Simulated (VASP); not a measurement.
# NaTi (Pm-3m) in VASP: single point with r2SCAN

Aim: the single point of NaTi with r2SCAN.

Everything below comes from runs of VASP 6.6.1. Logs are shortened: lines on timing, memory, paths and dates and some standing lists are left out, and cuts for length are marked.

## (1) The cell of the first run

It takes space group Pm-3m (No. 221, cubic). The conventional cell has a = 3.247 Å, b = 3.247 Å, c = 3.247 Å, α = 90.00°, β = 90.00°, γ = 90.00°. Na (site symmetry m-3m) has 8 Ti at 2.81 Å and 6 Na at 3.25 Å within 3.7 Å. Within 3.7 Å of Ti (site symmetry m-3m) lie 8 Na at 2.81 Å and 6 Ti at 3.25 Å.

## (2) Single point, r2SCAN

Input file POSCAR:

```
NaTi
1.0
    3.2466640000      0.0000000000      0.0000000000
    0.0000000000      3.2466640000      0.0000000000
    0.0000000000      0.0000000000      3.2466640000
Na Ti
1 1
Direct
    0.0000000000      0.0000000000      0.0000000000
    0.5000000000      0.5000000000      0.5000000000
```

Input file INCAR.step1:

```
ALGO     = Normal         # electronic algorithm
EDIFF    = 1E-5           # SCF threshold, eV
ENCUT    = 550            # plane-wave cutoff, eV
GGA      = PE             # functional
GGA_COMPAT= F            
ISMEAR   = 0              # smearing method
ISYM     = 0            
LASPH    = T              # aspherical terms in the spheres
LCHARG   = F              # write CHGCAR
LREAL    = F              # projectors in reciprocal space
LWAVE    = T              # write WAVECAR
NBANDS   = 16             # bands
NELM     = 120            # most SCF steps
PREC     = Accurate       # precision mode
SIGMA    = 0.0253         # smearing width, eV
```

Input file INCAR.step2:

```
ALGO     = Normal         # electronic algorithm
EDIFF    = 1E-6           # SCF threshold, eV
ENCUT    = 550            # plane-wave cutoff, eV
GGA_COMPAT= F            
ISIF     = 2              # what is computed and relaxed
ISMEAR   = 0              # smearing method
ISTART   = 1            
ISYM     = 0            
LASPH    = T              # aspherical terms in the spheres
LCHARG   = F              # write CHGCAR
LMIXTAU  = T            
LREAL    = F              # projectors in reciprocal space
LWAVE    = F              # write WAVECAR
METAGGA  = R2SCAN         # meta-GGA
NBANDS   = 16             # bands
NELM     = 120            # most SCF steps
PREC     = Accurate       # precision mode
SIGMA    = 0.0253         # smearing width, eV
```

Input file KPOINTS:

```
k-points
0
Gamma
  6 6 6
```

Potentials or basis: VASP PAW PBE potentials, release 64 (Na_pv, Ti_sv).

Run with:

```console
> cat potpaw_PBE.64/Na_pv/POTCAR potpaw_PBE.64/Ti_sv/POTCAR > POTCAR
> cp INCAR.step1 INCAR
> mpirun -np 1 vasp_std > vasp.out
> cp INCAR.step2 INCAR
> mpirun -np 1 vasp_std > vasp.out
```

OUTCAR:

```text
EDIFF = 1E-6
   ENCUT = 550
   ISIF = 2
   ISMEAR = 0
   ISTART = 1
   ISYM = 0
   LASPH = T
   LREAL = F
   METAGGA = R2SCAN
   NELM = 120
   PREC = Accurate

 ion  position               nearest neighbor table
   1  0.000  0.000  0.000-   2 2.81   2 2.81   2 2.81   2 2.81   2 2.81   2 2.81   2 2.81   2 2.81

   2  0.500  0.500  0.500-   1 2.81   1 2.81   1 2.81   1 2.81   1 2.81   1 2.81   1 2.81   1 2.81

IMPORTANT INFORMATION: All symmetrisations will be switched off!
NOSYMM: (Re-)initialisation of all symmetry stuff for point group C_1.

----------------------------------------------------------------------------------------

                                     Primitive cell

  volume of cell :      34.2225

  direct lattice vectors                    reciprocal lattice vectors
     3.246664000  0.000000000  0.000000000     0.308008467  0.000000000  0.000000000
     0.000000000  3.246664000  0.000000000     0.000000000  0.308008467  0.000000000
     0.000000000  0.000000000  3.246664000     0.000000000  0.000000000  0.308008467

  length of vectors
     3.246664000  3.246664000  3.246664000     0.308008467  0.308008467  0.308008467

  position of ions in fractional coordinates (direct lattice)
     0.000000000  0.000000000  0.000000000
     0.500000000  0.500000000  0.500000000

  ion indices of the primitive-cell ions
   primitive index   ion index
                 1           1
                 2           2

----------------------------------------------------------------------------------------

 KPOINTS: k-points

Automatic generation of k-mesh.
 Grid dimensions read from file:
 generate k-points for:    6    6    6

 Generating k-lattice:

  Cartesian coordinates                     Fractional coordinates (reciprocal lattice)
     0.051334744  0.000000000  0.000000000     0.166666667  0.000000000  0.000000000
     0.000000000  0.051334744  0.000000000     0.000000000  0.166666667  0.000000000
     0.000000000  0.000000000  0.051334744     0.000000000  0.000000000  0.166666667

  Length of vectors
     0.051334744  0.051334744  0.051334744

  Shift w.r.t. Gamma in fractional coordinates (k-lattice)
     0.000000000  0.000000000  0.000000000

 Subroutine IBZKPT returns following result:
 ===========================================

 Found    112 irreducible k-points:

 Following reciprocal coordinates:
            Coordinates               Weight
  0.000000  0.000000  0.000000      1.000000
[... 41 lines left out ...]
   NELM   =    120;   NELMIN=  2; NELMDL=  0     # of ELM steps
   EDIFF  = 0.1E-05   stopping-criterion for ELM
   LREAL  =      F    real-space projection
   EDIFFG = 0.1E-04   stopping-criterion for IOM
   NSW    =      0    number of steps for IOM
   IBRION =     -1    ionic relax: 0-MD 1-quasi-New 2-CG
   NFREE  =      0    steps in history (QN), initial steepest desc. (CG)
   ISIF   =      2    stress and relaxation
   ISYM   =      0    0-nonsym 1-usesym 2-fastsym
   POTIM  = 0.5000    time-step for ionic-motion
   TEBEG  =    0.0;   TEEND  =   0.0 temperature during run
   PSTRESS=    0.0 pullay stress
   NELECT =      19.0000    total number of electrons
   NUPDOWN=      -1.0000    fix difference up-down
   EMIN   =  10.00;   EMAX   =-10.00  energy-range for DOS
   EFERMI =   0.00;   METHOD = LEGACY
   ISMEAR =     0;   SIGMA  =   0.03  broadening in eV -4-tet -1-fermi 0-gaus
   EFERMI_NEDOS =   21; number of points for ismear=-14 and -15
   IALGO  =     38    algorithm
   IMIX   =      4    mixing-type and parameters
     AMIX     =   0.40;   BMIX     =  1.00
     AMIX_MAG =   1.60;   BMIX_MAG =  1.00
  volume/ion in A,a.u.               =      17.11       115.47
  Fermi-wavevector in a.u.,A,eV,Ry     =   1.345515  2.542655 24.632148  1.810412
  Thomas-Fermi vector in A             =   2.473422
   LORBIT       =      0    0 simple, 1 ext, 2 COOP (PROOUT), +10 PAW based schemes
   METAGGA = R2SCAN    functional components
   LHFCALC =     F    Hartree Fock is set to
   AEXX    =    0.0000 exact exchange contribution
   IVDW    =     0    specifies the selected vdW correction
   LEPSILON=     F    determine dielectric tensor
   LRPA    =     F    only Hartree local field effects (RPA)
 non-spin polarized calculation
 Gauss-broadening in eV      SIGMA  =   0.03
  energy-cutoff  :      550.00
  volume of cell :       34.22
 maximum number of plane-waves:      1024
 NGX is ok and might be reduce to    28

 number of electron      18.9999994 magnetization

 Free energy of the ion-electron system (eV)
  ---------------------------------------------------
  ext. energy  EPLUGINS =         0.00000000
  ---------------------------------------------------
  free energy    TOTEN  =       -13.77504044 eV

  energy without entropy =      -13.77469178  energy(sigma->0) =      -13.77486611

 E-fermi :   5.6201     XC(G=0): -11.0937

 val. band max:        5.4997687351   @ k =   0.3333   0.5000   0.3333
 cond. band min:       5.6487946630   @ k =  -0.3333  -0.3333   0.3333
 fundamental gap:      0.1490259279
 Fermi energy:         5.6201303171

 k-point     1 :       0.0000    0.0000    0.0000
  band No.  band energies     occupation
      1     -53.5130      2.00000
      2     -28.6853      2.00000
      3     -28.6853      2.00000
      4     -28.6853      2.00000
      5     -18.7774      2.00000
      6     -18.7774      2.00000
[... 433 lines left out ...]
      3     -28.7105      2.00000
      4     -28.6726      2.00000
      5     -18.8558      2.00000
      6     -18.7982      2.00000
[... 8 lines left out ...]
     15      14.0465      0.00000
     16      16.2411      0.00000

 [... further k-points ...]

------------------------ aborting loop because EDIFF is reached ----------------------------------------

  FORCE on cell =-STRESS in cart. coord.  units (eV):
  Direction    XX          YY          ZZ          XY          YZ          ZX
  --------------------------------------------------------------------------------------
  -------------------------------------------------------------------------------------
  Total        3.1456385      3.1456282      3.1456068      0.0000010     -0.0000009     -0.0000002
  in kB      147.2676486    147.2671671    147.2661659      0.0000471     -0.0000416     -0.0000115
  external PRESSURE =     147.2669939 kB  Pullay stress =       0.0000000 kB

 VOLUME and BASIS-vectors are now :
 -----------------------------------------------------------------------------
  energy-cutoff  :      550.00
  volume of cell :       34.22
      direct lattice vectors                 reciprocal lattice vectors
     3.246664000  0.000000000  0.000000000     0.308008467  0.000000000  0.000000000
     0.000000000  3.246664000  0.000000000     0.000000000  0.308008467  0.000000000
     0.000000000  0.000000000  3.246664000     0.000000000  0.000000000  0.308008467

 POSITION                                       TOTAL-FORCE (eV/Angst)
 -----------------------------------------------------------------------------------
      0.00000      0.00000      0.00000        -0.000001      0.000000     -0.000000
      1.62333      1.62333      1.62333         0.000001     -0.000000      0.000000
 -----------------------------------------------------------------------------------
    total drift:                                0.000001     -0.000000      0.000000

  FREE ENERGIE OF THE ION-ELECTRON SYSTEM (eV)
  ---------------------------------------------------
  free  energy   TOTEN  =       -13.7750404446 eV

  energy  without entropy=      -13.7746917763  energy(sigma->0) =      -13.77486611
```

OUTCAR.step1:

```text
EDIFF = 1E-5
   ENCUT = 550
   GGA = PE
   ISMEAR = 0
   ISYM = 0
[... 641 lines left out ...]
 -----------------------------------------------------------------------------------
      0.00000      0.00000      0.00000        -0.000006     -0.000003      0.000001
      1.62333      1.62333      1.62333         0.000006      0.000003     -0.000001
 -----------------------------------------------------------------------------------
    total drift:                                0.000011      0.000007     -0.000003

  FREE ENERGIE OF THE ION-ELECTRON SYSTEM (eV)
  ---------------------------------------------------
  free  energy   TOTEN  =        -6.4857291122 eV

  energy  without entropy=       -6.4837998261  energy(sigma->0) =       -6.48476447
```

Wall time 4.4 min (1 thread of Intel Xeon (Emerald Rapids), shared host); peak memory 0.21 GiB.

Results:

* Free energy: -13.7750 eV
* Pressure: 14.7 GPa
* Band gap on the k mesh: zero (an odd number of electrons rules out a gap without spin polarisation)

Levels at points of the mesh, in eV from the Fermi level:
```tsv
k point	band 8	band 9	band 10	band 11	band 12	band 13
(0.00, 0.00, 0.00)	-5.59	-0.96	-0.96	2.34	2.34	2.34
(0.50, 0.00, 0.00)	-2.68	-1.37	-0.35	1.41	1.41	2.46
(0.00, 0.50, 0.00)	-2.68	-1.37	-0.35	1.41	1.41	2.46
(0.00, 0.00, 0.50)	-2.68	-1.37	-0.35	1.41	1.41	2.46
(0.50, 0.50, 0.00)	-1.27	-0.85	1.47	1.47	1.47	1.47
(0.00, 0.50, 0.50)	-1.27	-0.85	1.47	1.47	1.47	1.47
(0.50, 0.00, 0.50)	-1.27	-0.85	1.47	1.47	1.47	1.47
(0.50, 0.50, 0.50)	-0.50	-0.50	-0.50	2.82	2.82	4.21
```

Caveat: the cell stands under pressure; the PAW data sets were made with another functional, which shifts forces and pressure a little.

The gap in the log of VASP goes by the Fermi energy; the results here count the filled bands.